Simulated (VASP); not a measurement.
# MgZn3Te4 (P4/mmm) in VASP: a series of runs, part 2 of 2

VASP 6.6.1. Earlier steps stand in the parts before.

### Step 3. Single point, PBE

This run uses another cell than the first one, of 24.77 Å³/atom.

INCAR

```
SYSTEM = MgZn3Te4
ALGO     = Normal         ! electronic algorithm
EDIFF    = 1E-6           ! SCF threshold, eV
ENCUT    = 600            ! plane-wave cutoff, eV
GGA      = PE             ! functional
GGA_COMPAT= .FALSE.      
ISIF     = 2              ! what is computed and relaxed
ISMEAR   = 0              ! smearing method
LASPH    = .TRUE.         ! aspherical terms in the spheres
LCHARG   = .FALSE.        ! write CHGCAR
LREAL    = .FALSE.        ! projectors in reciprocal space
LWAVE    = .FALSE.        ! write WAVECAR
NBANDS   = 41             ! bands
NELM     = 120            ! most SCF steps
PREC     = Accurate       ! precision mode
SIGMA    = 0.1            ! smearing width, eV
```

KPOINTS

```
k-points
0
G
  10 10 4
  0 0 0
```

POSCAR

```
MgZn3Te4
1.0
    4.1175218920      0.0000000000      0.0000000000
    0.0000000000      4.1175218920      0.0000000000
    0.0000000000      0.0000000000     11.6876326305
Mg Zn Te
1 3 4
Direct
    0.0000000000      0.0000000000      0.5000000000
    0.0000000000      0.0000000000      0.0000000000
    0.5000000000      0.5000000000      0.2463829672
    0.5000000000      0.5000000000      0.7536170328
    0.0000000000      0.0000000000      0.2439778935
    0.5000000000      0.5000000000      0.5000000000
    0.0000000000      0.0000000000      0.7560221065
    0.5000000000      0.5000000000      0.0000000000
```

Potentials or basis: VASP PAW PBE potentials, release 64 (Mg, Zn, Te).

The run is started by

```
> cat potpaw_PBE.64/Mg/POTCAR potpaw_PBE.64/Zn/POTCAR potpaw_PBE.64/Te/POTCAR > POTCAR
> mpirun -np 1 vasp_std > vasp.out
```

OUTCAR:

```text
SYSTEM = MgZn3Te4
   EDIFF = 1E-6
   ENCUT = 600
   GGA = PE
   ISIF = 2
   ISMEAR = 0
   LASPH = .TRUE.
   LREAL = .FALSE.
   NELM = 120
   PREC = Accurate

 ion  position               nearest neighbor table
   1  0.000  0.000  0.500-   6 2.91   6 2.91   6 2.91   6 2.91   7 2.99   5 2.99
   2  0.000  0.000  0.000-   5 2.85   7 2.85   8 2.91   8 2.91   8 2.91   8 2.91
   3  0.500  0.500  0.246-   8 2.88   5 2.91   5 2.91   5 2.91   5 2.91   6 2.96
   4  0.500  0.500  0.754-   8 2.88   7 2.91   7 2.91   7 2.91   7 2.91   6 2.96
   5  0.000  0.000  0.244-   2 2.85   3 2.91   3 2.91   3 2.91   3 2.91   1 2.99
   6  0.500  0.500  0.500-   1 2.91   1 2.91   1 2.91   1 2.91   4 2.96   3 2.96
   7  0.000  0.000  0.756-   2 2.85   4 2.91   4 2.91   4 2.91   4 2.91   1 2.99
   8  0.500  0.500  0.000-   3 2.88   4 2.88   2 2.91   2 2.91   2 2.91   2 2.91

  LATTYP: Found a simple tetragonal cell.
 ALAT       =     4.1175218920
 C/A-ratio  =     2.8385113515

  Lattice vectors:

 A1 = (   4.1175218920,   0.0000000000,   0.0000000000)
 A2 = (   0.0000000000,   4.1175218920,   0.0000000000)
 A3 = (   0.0000000000,   0.0000000000,  11.6876326305)

Analysis of symmetry for initial positions (statically):
=====================================================================
 Subroutine PRICEL returns:
 Original cell was already a primitive cell.

 Routine SETGRP: Setting up the symmetry group for a
 simple tetragonal supercell.

 Subroutine GETGRP returns: Found 16 space group operations
 (whereof 16 operations were pure point group operations)
 out of a pool of 16 trial point group operations.

The static configuration has the point symmetry D_4h.

Analysis of symmetry for dynamics (positions and initial velocities):
=====================================================================
 Subroutine PRICEL returns:
 Original cell was already a primitive cell.

 Routine SETGRP: Setting up the symmetry group for a
 simple tetragonal supercell.

 Subroutine GETGRP returns: Found 16 space group operations
 (whereof 16 operations were pure point group operations)
 out of a pool of 16 trial point group operations.

[... 140 lines left out ...]
   IVDW    =     0    specifies the selected vdW correction
   LEPSILON=     F    determine dielectric tensor
   LRPA    =     F    only Hartree local field effects (RPA)
 non-spin polarized calculation
 Gauss-broadening in eV      SIGMA  =   0.10
  energy-cutoff  :      600.00
  volume of cell :      198.15
 maximum number of plane-waves:      6654
 NGX is ok and might be reduce to    36
   NGX = 17   NGY = 17   NGZ = 47

 number of electron      61.9999976 magnetization

 Free energy of the ion-electron system (eV)
  ---------------------------------------------------
  ext. energy  EPLUGINS =         0.00000000
  ---------------------------------------------------
  free energy    TOTEN  =       -19.92245140 eV

  energy without entropy =      -19.90423420  energy(sigma->0) =      -19.91334280

 E-fermi :   4.7142     XC(G=0):  -9.7404

 val. band max:        4.7093870704   @ k =   0.3000   0.1000   0.2500
 cond. band min:       4.7179253066   @ k =   0.5000   0.3000   0.0000
 fundamental gap:      0.0085382362
 Fermi energy:         4.7142179617

 k-point     1 :       0.0000    0.0000    0.0000
  band No.  band energies     occupation
      1      -7.3532      2.00000
      2      -6.6508      2.00000
      3      -6.5812      2.00000
      4      -5.7532      2.00000
      5      -2.2110      2.00000
      6      -2.1906      2.00000
[... 1045 lines left out ...]
     40      10.3449      0.00000
     41      10.5392      0.00000

 [... further k-points ...]

------------------------ aborting loop because EDIFF is reached ----------------------------------------

  FORCE on cell =-STRESS in cart. coord.  units (eV):
  Direction    XX          YY          ZZ          XY          YZ          ZX
  --------------------------------------------------------------------------------------
  -------------------------------------------------------------------------------------
  Total        0.0528967      0.0528967      0.0342984      0.0000000      0.0000000      0.0000000
  in kB        0.4277012      0.4277012      0.2773229      0.0000000      0.0000000      0.0000000
  external PRESSURE =       0.3775751 kB  Pullay stress =       0.0000000 kB

 VOLUME and BASIS-vectors are now :
 -----------------------------------------------------------------------------
  energy-cutoff  :      600.00
  volume of cell :      198.15
      direct lattice vectors                 reciprocal lattice vectors
     4.117521892  0.000000000  0.000000000     0.242864525  0.000000000  0.000000000
     0.000000000  4.117521892  0.000000000     0.000000000  0.242864525  0.000000000
     0.000000000  0.000000000 11.687632630     0.000000000  0.000000000  0.085560526

 POSITION                                       TOTAL-FORCE (eV/Angst)
 -----------------------------------------------------------------------------------
      0.00000      0.00000      5.84382        -0.000000      0.000000      0.000000
      0.00000      0.00000      0.00000        -0.000000      0.000000      0.000000
      2.05876      2.05876      2.87963         0.000000      0.000000      0.000430
      2.05876      2.05876      8.80800        -0.000000     -0.000000     -0.000430
      0.00000      0.00000      2.85152        -0.000000      0.000000      0.007910
      2.05876      2.05876      5.84382        -0.000000      0.000000      0.000000
      0.00000      0.00000      8.83611        -0.000000      0.000000     -0.007910
      2.05876      2.05876      0.00000        -0.000000      0.000000      0.000000
 -----------------------------------------------------------------------------------
    total drift:                                0.000000      0.000000     -0.000000

  FREE ENERGIE OF THE ION-ELECTRON SYSTEM (eV)
  ---------------------------------------------------
  free  energy   TOTEN  =       -19.9224514000 eV

  energy  without entropy=      -19.9042342034  energy(sigma->0) =      -19.91334280
```

OSZICAR:

```text
N       E                     dE             d eps       ncg     rms          rms(c)
DAV:   1     0.424546760088E+03    0.42455E+03   -0.28466E+04  5166   0.172E+03
DAV:   2     0.251710387576E+02   -0.39938E+03   -0.38197E+03  5246   0.371E+02
DAV:   3    -0.190104584950E+02   -0.44181E+02   -0.42648E+02  6047   0.118E+02
DAV:   4    -0.207184851354E+02   -0.17080E+01   -0.16975E+01  6055   0.205E+01
DAV:   5    -0.207575378342E+02   -0.39053E-01   -0.39039E-01  6589   0.332E+00    0.913E+00
DAV:   6    -0.199630665488E+02    0.79447E+00   -0.21505E+00  6883   0.246E+01    0.697E+00
DAV:   7    -0.199258367059E+02    0.37230E-01   -0.10874E+00  5804   0.600E+00    0.220E+00
DAV:   8    -0.199254461764E+02    0.39053E-03   -0.44449E-02  6046   0.331E+00    0.783E-01
DAV:   9    -0.199223646225E+02    0.30816E-02   -0.13129E-02  6624   0.191E+00    0.285E-01
DAV:  10    -0.199223531133E+02    0.11509E-04   -0.38097E-03  6474   0.982E-01    0.749E-02
DAV:  11    -0.199224338365E+02   -0.80723E-04   -0.66815E-04  6128   0.194E-01    0.377E-02
DAV:  12    -0.199224526935E+02   -0.18857E-04   -0.60138E-05  6312   0.103E-01    0.203E-02
DAV:  13    -0.199224523307E+02    0.36277E-06   -0.10554E-05  6293   0.543E-02    0.983E-03
DAV:  14    -0.199224514000E+02    0.93072E-06   -0.47072E-06  5654   0.220E-02
   1 F= -.19922451E+02 E0= -.19913343E+02  d E =-.182172E-01
```

stdout:

```text
POSCAR found type information on POSCAR MgZnTe
 POSCAR found :  3 types and       8 ions
 scaLAPACK will be used
 LDA part: xc-table for (Slater+PW92), standard interpolation
 POSCAR, INCAR and KPOINTS ok, starting setup
 FFT: planning ... GRIDC
 FFT: planning ... GRID_SOFT
 FFT: planning ... GRID
 WAVECAR not read
 entering main loop
```

Wall time 18 min (1 thread of Oxide Virtual Turin-like, shared host); peak memory 0.7 GiB.

Results:

| Quantity | Value |
| --- | --- |
| Free energy | -19.9225 eV |
| Pressure | 0.0 GPa |
| Largest force | 0.008 eV/Å |
| Band gap on the k mesh | zero (bands 31 and 32 overlap by 1.92 eV) |

Forces on the atoms (eV/Å):
```
Mg   0.000  0.000  0.000
Zn   0.000  0.000  0.000
Zn   0.000  0.000  0.000
Zn   0.000  0.000  0.000
Te   0.000  0.000  0.008
Te   0.000  0.000  0.000
Te   0.000  0.000 -0.008
Te   0.000  0.000  0.000
```

Caveat: spin-orbit coupling is left out, which moves the levels of the heavy elements.

The gap in the log of VASP goes by the Fermi energy; the results here count the filled bands.